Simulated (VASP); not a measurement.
# CsPbCl3 (C2) in VASP: further runs

The runs below take CsPbCl3 through single point, with PBEsol.

Program: VASP 6.6.1. These are calculated values, not measurements. Logs are shortened: lines on timing, memory, paths and dates and some standing lists are left out, and cuts for length are marked.

**1. The cell of the first run**

The typed cell holds 5 atoms: a = 5.375 Å, b = 5.375 Å, c = 6.193 Å, α = 95.86°, β = 95.86°, γ = 77.86°.

**2. Single point, PBEsol (strain -0.1500 x Voigt [1, -1, 0, 0, 0, 0])**

INCAR reads:

```
SYSTEM = CsPbCl3
PREC     = Accurate       ! precision mode
ENCUT    = 520            ! plane-wave cutoff, eV
EDIFF    = 1E-7           ! SCF threshold, eV
ISMEAR   = 0              ! smearing method
SIGMA    = 0.05           ! smearing width, eV
LREAL    = .FALSE.        ! projectors in reciprocal space
LASPH    = .TRUE.         ! aspherical terms in the spheres
NELM     = 60             ! most SCF steps
ALGO     = Normal         ! electronic algorithm
ISIF     = 2              ! what is computed and relaxed
LWAVE    = .FALSE.        ! write WAVECAR
LCHARG   = .TRUE.         ! write CHGCAR
GGA      = PS             ! functional
LELF     = .TRUE.         ! ELF
LVHAR    = .TRUE.       
NBANDS   = 30             ! bands
```

KPOINTS reads:

```
Automatic mesh
0
G
  6 6 6
  0 0 0
```

POSCAR reads:

```
CsPbCl3
1.0
    3.3772247118      2.6380209835      3.2437951379
   -3.3772247118      2.6380209835      3.2437951379
    0.0000000000     -5.2760419669      3.2437951379
Cs Pb Cl
1 1 3
Direct
    0.5000000000      0.5000000000      0.5000000000
    0.0000000000      0.0000000000      0.0000000000
    0.5000000000      0.0001652038      0.9998347962
    0.0001652038      0.9998347962      0.5000000000
    0.9998347962      0.5000000000      0.0001652038
```

Potentials or basis: VASP PAW PBE potentials, release 64 (Cs_sv, Pb_d, Cl).

Launch:

```
$ cat potpaw_PBE.64/Cs_sv/POTCAR potpaw_PBE.64/Pb_d/POTCAR potpaw_PBE.64/Cl/POTCAR > POTCAR
$ mpirun -np 1 vasp_std > vasp.out
```

OUTCAR:

```text
SYSTEM = CsPbCl3
   PREC = Accurate
   ENCUT = 520
   EDIFF = 1E-7
   ISMEAR = 0
   LREAL = .FALSE.
   LASPH = .TRUE.
   NELM = 60
   ISIF = 2
   GGA = PS

 ion  position               nearest neighbor table
   1  0.500  0.500  0.500-
   2  0.000  0.000  0.000-   5 2.69   3 2.69   5 2.69   3 2.69   4 3.10   4 3.10
   3  0.500  0.000  1.000-   2 2.69   2 2.69
   4  0.000  1.000  0.500-   2 3.10   2 3.10
   5  1.000  0.500  0.000-   2 2.69   2 2.69

  LATTYP: Found a base centered monoclinic cell.
 ALAT       =     8.3621436501
 B/A-ratio  =     0.8077413766
 C/A-ratio  =     0.7406534123
 COS(beta)  =    -0.1311476498

  Lattice vectors:

 A1 = (   3.3772247118,   2.6380209835,   3.2437951379)
 A2 = (  -3.3772247118,   2.6380209835,   3.2437951379)
 A3 = (   0.0000000000,  -5.2760419669,   3.2437951379)

Analysis of symmetry for initial positions (statically):
=====================================================================
 Subroutine PRICEL returns:
 Original cell was already a primitive cell.

 Routine SETGRP: Setting up the symmetry group for a
 base centered monoclinic supercell.

 Subroutine GETGRP returns: Found  2 space group operations
 (whereof  2 operations were pure point group operations)
 out of a pool of  4 trial point group operations.

The static configuration has the point symmetry C_2 .

Analysis of symmetry for dynamics (positions and initial velocities):
=====================================================================
 Subroutine PRICEL returns:
 Original cell was already a primitive cell.

 Routine SETGRP: Setting up the symmetry group for a
 base centered monoclinic supercell.

 Subroutine GETGRP returns: Found  2 space group operations
 (whereof  2 operations were pure point group operations)
 out of a pool of  4 trial point group operations.

The dynamic configuration has the point symmetry C_2 .

 Subroutine INISYM returns: Found  2 space group operations
 (whereof  2 operations are pure point group operations),
 and found     1 'primitive' translations

----------------------------------------------------------------------------------------

                                     Primitive cell

  volume of cell :     173.3975

  direct lattice vectors                    reciprocal lattice vectors
     3.377224712  2.638020984  3.243795138     0.148050557  0.063178674  0.102760291
    -3.377224712  2.638020984  3.243795138    -0.148050557  0.063178674  0.102760291
     0.000000000 -5.276041967  3.243795138     0.000000000 -0.126357347  0.102760291

  length of vectors
     5.374663558  5.374663558  6.193450229     0.190971699  0.190971699  0.162867605

  position of ions in fractional coordinates (direct lattice)
     0.500000000  0.500000000  0.500000000
     0.000000000  0.000000000  0.000000000
     0.500000000  0.000165204  0.999834796
     0.000165204  0.999834796  0.500000000
     0.999834796  0.500000000  0.000165204

  ion indices of the primitive-cell ions
   primitive index   ion index
                 1           1
                 2           2
                 3           3
                 4           4
                 5           5

----------------------------------------------------------------------------------------

 KPOINTS: Automatic mesh

Automatic generation of k-mesh.
 Grid dimensions read from file:
 generate k-points for:    6    6    6

 Generating k-lattice:

  Cartesian coordinates                     Fractional coordinates (reciprocal lattice)
     0.024675093  0.010529779  0.017126715     0.166666667  0.000000000  0.000000000
    -0.024675093  0.010529779  0.017126715     0.000000000  0.166666667  0.000000000
     0.000000000 -0.021059558  0.017126715    -0.000000000 -0.000000000  0.166666667

  Length of vectors
     0.031828616  0.031828616  0.027144601

  Shift w.r.t. Gamma in fractional coordinates (k-lattice)
     0.000000000  0.000000000  0.000000000

 Subroutine IBZKPT returns following result:
 ===========================================

 Found     68 irreducible k-points:

 Following reciprocal coordinates:
            Coordinates               Weight
  0.000000  0.000000  0.000000      1.000000
  0.166667 -0.000000  0.000000      4.000000
  0.333333  0.000000  0.000000      4.000000
  0.500000 -0.000000  0.000000      2.000000
  0.166667  0.166667  0.000000      2.000000
  0.333333  0.166667  0.000000      4.000000
[... 16 lines left out ...]
 -0.333333  0.166667  0.166667      4.000000
 -0.166667  0.166667  0.166667      4.000000
 [... further k-points ...]
   k-points           NKPTS =     68   k-points in BZ     NKDIM =     68   number of bands    NBANDS=     30
   number of dos      NEDOS =    301   number of ions     NIONS =      5
   total plane-waves  NPLWV =  76800
   dimension x,y,z NGX =    40 NGY =   40 NGZ =   48
   dimension x,y,z NGXF=    80 NGYF=   80 NGZF=   96
   ions per type =               1   1   3
   NGX,Y,Z   is equivalent  to a cutoff of  12.37, 12.37, 12.88 a.u.
   NGXF,Y,Z  is equivalent  to a cutoff of  24.75, 24.75, 25.77 a.u.
 SYSTEM =  CsPbCl3
   PREC   = accura    normal or accurate (medium, high low for compatibility)
   ISTART =      0    job   : 0-new  1-cont  2-samecut
   ICHARG =      2    charge: 1-file 2-atom 10-const
   ISPIN  =      1    spin polarized calculation?
   LNONCOLLINEAR =      F non collinear calculations
   LSORBIT =      F    spin-orbit coupling
   LASPH  =      T    aspherical Exc in radial PAW
   ENCUT  =  520.0 eV  38.22 Ry    6.18 a.u.   9.99  9.99 11.52*2*pi/ulx,y,z
   NELM   =     60;   NELMIN=  2; NELMDL= -5     # of ELM steps
   EDIFF  = 0.1E-06   stopping-criterion for ELM
   LREAL  =      F    real-space projection
   EDIFFG = 0.1E-05   stopping-criterion for IOM
   NSW    =      0    number of steps for IOM
   IBRION =     -1    ionic relax: 0-MD 1-quasi-New 2-CG
   NFREE  =      0    steps in history (QN), initial steepest desc. (CG)
   ISIF   =      2    stress and relaxation
   ISYM   =      2    0-nonsym 1-usesym 2-fastsym
   POTIM  = 0.5000    time-step for ionic-motion
   TEBEG  =    0.0;   TEEND  =   0.0 temperature during run
   PSTRESS=    0.0 pullay stress
   NELECT =      44.0000    total number of electrons
   NUPDOWN=      -1.0000    fix difference up-down
   EMIN   =  10.00;   EMAX   =-10.00  energy-range for DOS
   EFERMI =   0.00;   METHOD = LEGACY
   ISMEAR =     0;   SIGMA  =   0.05  broadening in eV -4-tet -1-fermi 0-gaus
   EFERMI_NEDOS =   21; number of points for ismear=-14 and -15
   IALGO  =     38    algorithm
   IMIX   =      4    mixing-type and parameters
     AMIX     =   0.40;   BMIX     =  1.00
     AMIX_MAG =   1.60;   BMIX_MAG =  1.00
  volume/ion in A,a.u.               =      34.68       234.03
  Fermi-wavevector in a.u.,A,eV,Ry     =   1.036441  1.958590 14.615526  1.074211
  Thomas-Fermi vector in A             =   2.170832
   LORBIT       =      0    0 simple, 1 ext, 2 COOP (PROOUT), +10 PAW based schemes
   GGA     = PS    functional components
   LHFCALC =     F    Hartree Fock is set to
   AEXX    =    0.0000 exact exchange contribution
   IVDW    =     0    specifies the selected vdW correction
   LEPSILON=     F    determine dielectric tensor
   LRPA    =     F    only Hartree local field effects (RPA)
 non-spin polarized calculation
 Gauss-broadening in eV      SIGMA  =   0.05
  energy-cutoff  :      520.00
  volume of cell :      173.40
 maximum number of plane-waves:      4695
   NGX = 19   NGY = 19   NGZ = 23

 number of electron      43.9999997 magnetization

 Free energy of the ion-electron system (eV)
  ---------------------------------------------------
  ext. energy  EPLUGINS =         0.00000000
  ---------------------------------------------------
  free energy    TOTEN  =       -17.84007761 eV

  energy without entropy =      -17.84007761  energy(sigma->0) =      -17.84007761

 E-fermi :   2.1635     XC(G=0):  -8.0469

 val. band max:        1.8804038732   @ k =   0.5000   0.5000   0.5000
 cond. band min:       2.8856246522   @ k =   0.5000   0.5000   0.5000
 fundamental gap:      1.0052207790
 Fermi energy:         2.1635089774

 k-point     1 :       0.0000    0.0000    0.0000
  band No.  band energies     occupation
      1     -19.4323      2.00000
      2     -15.1742      2.00000
      3     -15.0609      2.00000
      4     -14.8531      2.00000
      5     -14.8118      2.00000
      6     -14.7863      2.00000
[... 22 lines left out ...]
     29       7.6204      0.00000
     30       7.7600      0.00000

 k-point     2 :       0.1667   -0.0000    0.0000
  band No.  band energies     occupation
      1     -19.4310      2.00000
      2     -15.1519      2.00000
      3     -15.0360      2.00000
      4     -14.8534      2.00000
      5     -14.8120      2.00000
      6     -14.7861      2.00000
[... 22 lines left out ...]
     29       7.4264      0.00000
     30       8.0773      0.00000

 k-point     3 :       0.3333    0.0000    0.0000
  band No.  band energies     occupation
      1     -19.4284      2.00000
      2     -15.1298      2.00000
      3     -14.9590      2.00000
      4     -14.8538      2.00000
      5     -14.8118      2.00000
      6     -14.7842      2.00000
[... 22 lines left out ...]
     29       7.8686      0.00000
     30       8.3546      0.00000

 k-point     4 :       0.5000   -0.0000    0.0000
  band No.  band energies     occupation
      1     -19.4271      2.00000
      2     -15.1248      2.00000
      3     -14.9138      2.00000
      4     -14.8539      2.00000
      5     -14.8110      2.00000
      6     -14.7808      2.00000
[... 616 lines left out ...]
     29       7.9924      0.00000
     30       8.3470      0.00000

 k-point    23 :      -0.3333    0.1667    0.1667
  band No.  band energies     occupation
      1     -19.4270      2.00000
      2     -15.0829      2.00000
      3     -14.9533      2.00000
      4     -14.8541      2.00000
      5     -14.8120      2.00000
      6     -14.7840      2.00000
[... 22 lines left out ...]
     29       7.7940      0.00000
     30       8.1167      0.00000

 k-point    24 :      -0.1667    0.1667    0.1667
  band No.  band energies     occupation
      1     -19.4291      2.00000
      2     -15.1208      2.00000
      3     -15.0165      2.00000
      4     -14.8537      2.00000
      5     -14.8122      2.00000
      6     -14.7855      2.00000
[... 22 lines left out ...]
     29       7.9843      0.00000
     30       8.1463      0.00000

 [... further k-points ...]

------------------------ aborting loop because EDIFF is reached ----------------------------------------

  FORCE on cell =-STRESS in cart. coord.  units (eV):
  Direction    XX          YY          ZZ          XY          YZ          ZX
  --------------------------------------------------------------------------------------
  -------------------------------------------------------------------------------------
  Total        5.3860445     -1.4453532      1.3911383      0.0000000      2.5413359      0.0000000
  in kB       49.7665627    -13.3549325     12.8539916      0.0000000     23.4817129      0.0000000
  external PRESSURE =      16.4218739 kB  Pullay stress =       0.0000000 kB

 VOLUME and BASIS-vectors are now :
 -----------------------------------------------------------------------------
  energy-cutoff  :      520.00
  volume of cell :      173.40
      direct lattice vectors                 reciprocal lattice vectors
     3.377224712  2.638020984  3.243795138     0.148050557  0.063178674  0.102760291
    -3.377224712  2.638020984  3.243795138    -0.148050557  0.063178674  0.102760291
     0.000000000 -5.276041967  3.243795138     0.000000000 -0.126357347  0.102760291

 POSITION                                       TOTAL-FORCE (eV/Angst)
 -----------------------------------------------------------------------------------
      0.00000      0.00000      4.86569         0.001763      0.000000      0.000000
      0.00000      0.00000      0.00000         0.001798     -0.000000      0.000000
      1.68805     -3.95572      4.86569        -0.000632      0.001084      0.000215
     -3.37611      0.00000      4.86569        -0.002298     -0.000000     -0.000000
      1.68805      3.95572      4.86569        -0.000632     -0.001084     -0.000215
 -----------------------------------------------------------------------------------
    total drift:                                0.000005     -0.000000      0.000000

  FREE ENERGIE OF THE ION-ELECTRON SYSTEM (eV)
  ---------------------------------------------------
  free  energy   TOTEN  =       -17.8400776093 eV

  energy  without entropy=      -17.8400776093  energy(sigma->0) =      -17.84007761
```

Run time: 4.3 min. Hardware: 1 thread of Intel Xeon Platinum 8124M at 3.00GHz (Skylake/Cascade Lake), shared host; peak memory 0.48 GiB.

Results:

| Property | Result |
| --- | --- |
| Free energy | -17.8401 eV |
| Pressure | 1.6 GPa |
| Band gap on the k mesh | 1.01 eV |

Forces on the atoms (eV/Å):
```
Cs   0.002  0.000  0.000
Pb   0.002  0.000  0.000
Cl  -0.001  0.001  0.000
Cl  -0.002  0.000  0.000
Cl  -0.001 -0.001  0.000
```

Caveat: the cell differs from its parent crystal (strain -0.1500 x Voigt [1, -1, 0, 0, 0, 0]); the stress differs along the axes, from -1 to 5 GPa; the PAW data sets were made with another functional, which shifts forces and pressure a little; spin-orbit coupling is left out, which moves the levels of the heavy elements.

**3. Single point, PBEsol (strain +0.1500 x Voigt [1, -1, 0, 0, 0, 0])**

INCAR reads:

```
PREC     = Accurate       # precision mode
ENCUT    = 520            # plane-wave cutoff, eV
EDIFF    = 1E-6           # SCF threshold, eV
ISMEAR   = 0              # smearing method
SIGMA    = 0.05           # smearing width, eV
LREAL    = False          # projectors in reciprocal space
LASPH    = True           # aspherical terms in the spheres
NELM     = 100            # most SCF steps
ALGO     = Normal         # electronic algorithm
ISIF     = 2              # what is computed and relaxed
LWAVE    = False          # write WAVECAR
LCHARG   = True           # write CHGCAR
GGA      = PS             # functional
LELF     = True           # ELF
LVHAR    = True         
NBANDS   = 30             # bands
```

KPOINTS reads:

```
regular mesh
0
Gamma
  6 6 6
```

POSCAR: that of step 2 with these lines changed.

```diff
@@ -2,5 +2,5 @@
 1.0
-    3.3772247118      2.6380209835      3.2437951379
-   -3.3772247118      2.6380209835      3.2437951379
-    0.0000000000     -5.2760419669      3.2437951379
+    4.5691863748      1.9498415965      3.2437951379
+   -4.5691863748      1.9498415965      3.2437951379
+    0.0000000000     -3.8996831929      3.2437951379
 Cs Pb Cl
```

Potentials or basis: VASP PAW PBE potentials, release 64 (Cs_sv, Pb_d, Cl).

Launch:

```
$ cat potpaw_PBE.64/Cs_sv/POTCAR potpaw_PBE.64/Pb_d/POTCAR potpaw_PBE.64/Cl/POTCAR > POTCAR
$ mpirun -np 1 vasp_std > vasp.out
```

Wall time 4.4 min (1 thread of Intel Xeon Platinum 8124M at 3.00GHz (Skylake/Cascade Lake), shared host); peak memory 0.52 GiB.

Results (log left out):

```
Free energy            : -17.6577 eV
Pressure               : 1.7 GPa
Band gap on the k mesh : 0.62 eV
```

Forces on the atoms (eV/Å):
```
Cs   0.000  0.000  0.000
Pb  -0.002  0.000  0.000
Cl   0.000 -0.001 -0.001
Cl   0.002  0.000  0.000
Cl   0.000  0.001  0.001
```

Stress tensor (GPa, compression positive):
```
-3.30  0.00  0.00
 0.00  6.04 -4.27
 0.00 -4.27  2.48
```

Levels at points of the mesh, in eV from the valence-band top:
```
           k point  band 18  band 19  band 20  band 21  band 22  band 23  band 24  band 25  band 26  band 27
(0.00, 0.00, 0.00)    -3.08    -2.91    -2.52    -2.43    -2.22     2.98     3.70     4.14     4.24     4.57
(0.50, 0.00, 0.00)    -2.87    -2.74    -2.65    -2.53    -2.21     2.21     4.04     4.48     4.70     5.23
(0.50, 0.50, 0.00)    -2.99    -2.81    -2.65    -2.16    -1.67     1.85     2.36     4.73     4.97     5.83
(0.00, 0.00, 0.50)    -3.14    -3.11    -2.80    -2.30    -1.04     2.75     3.69     4.42     4.78     5.40
(0.50, 0.00, 0.50)    -2.83    -2.82    -2.79    -2.36    -0.51     1.41     2.91     3.77     4.87     5.40
(0.50, 0.50, 0.50)    -2.93    -2.35    -2.29    -2.14     0.00     0.62     1.41     2.49     4.77     5.03
```

Caveat: the cell differs from its parent crystal (strain +0.1500 x Voigt [1, -1, 0, 0, 0, 0]); the stress differs along the axes, from -3 to 6 GPa; the PAW data sets were made with another functional, which shifts forces and pressure a little; spin-orbit coupling is left out, which moves the levels of the heavy elements. A k mesh can miss the band edges.
